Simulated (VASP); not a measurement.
Runs of VASP 6.6.1 on BeS. The structure is that of space group F-43m (No. 216), or close to it. The cells are those of the table. 

```tsv
level	cell	k mesh	smearing	grid for exact exchange (PRECFOCK)	screening parameter	gap on the mesh (eV)	pressure (GPa)	largest force (eV/Å)
r2SCAN	a = 3.494 Å, angles 60.0°, 2 atoms	10 × 10 × 10	gaussian 0.01 eV	-	-	(b)	-3.8	-
HSE06	a = 3.391 Å, angles 60.0°, 2 atoms	6 × 6 × 6	gaussian 0.01 eV	Normal	0.2079 1/Å	3.97	3.6	-
HSE06	a = 3.494 Å, angles 60.0°, 2 atoms	6 × 6 × 6	gaussian 0.01 eV	Normal	0.2079 1/Å	4.17	-5.0	-
PBE	a = 3.443 Å, angles 60.0°, 2 atoms	6 × 6 × 6	gaussian 0.01 eV	-	-	3.14	0.5	-
PBE	a = 3.443, b = 3.443, c = 3.486 Å, angles 59.6, 59.6, 59.2°, 2 atoms	6 × 6 × 6	gaussian 0.01 eV	-	-	3.02	0.5	0.01
PBE	a = 3.391 Å, angles 60.0°, 2 atoms	10 × 10 × 10	fermi-dirac 0.02 eV	-	-	3.03	5.1	-
PBE	a = 3.443, b = 3.443, c = 3.486 Å, angles 59.6, 59.6, 59.2°, 2 atoms	10 × 10 × 10	fermi-dirac 0.02 eV	-	-	3.03	0.5	0.01
HSE06	a = 3.431, b = 3.431, c = 3.339 Å, angles 60.9, 60.9, 58.2°, 2 atoms	6 × 6 × 6	gaussian 0.01 eV	Normal	0.2079 1/Å	3.74	2.9	-
PBE	a = 3.391 Å, angles 60.0°, 2 atoms	6 × 6 × 6	gaussian 0.01 eV	-	-	3.03	5.2	-
PBE	a = 3.494 Å, angles 60.0°, 2 atoms	10 × 10 × 10	fermi-dirac 0.02 eV	-	-	3.23	-3.4	-
PBE	a = 3.431, b = 3.431, c = 3.339 Å, angles 60.9, 60.9, 58.2°, 2 atoms	6 × 6 × 6	gaussian 0.01 eV	-	-	2.81	4.4	-
r2SCAN	a = 3.443, b = 3.443, c = 3.486 Å, angles 59.6, 59.6, 59.2°, 2 atoms	10 × 10 × 10	gaussian 0.01 eV	-	-	3.48	(a)	-
```

Alike in all rows: task single point; potentials or basis VASP PAW PBE potentials, release 64 (Be, S); no spin polarisation; cutoff (eV) 520.

Task: Estimate the missing entries.

Result: (a) 0.3; (b) 3.69.

Caveats: the PAW data sets were made with another functional, which shifts forces and pressure a little (some runs).

A k mesh can miss the band edges.

Wall time of the runs with 2 atoms in the input: PBE single point (7 runs), 4.2 to 22 s each on one MPI rank of Intel Xeon 6975P-C (Granite Rapids); r2SCAN single point (2 runs), 36 s to 1.9 min each on one MPI rank of Intel Xeon 6975P-C (Granite Rapids); HSE06 single point (3 runs), 7.8 to 13 min each on one MPI rank of Intel Xeon Platinum 8259CL (Skylake/Cascade Lake). Launch command: `mpirun -np 1 vasp_std > vasp.out`. This isn't a like-for-like benchmark. The hosts were shared, so the times are rough.
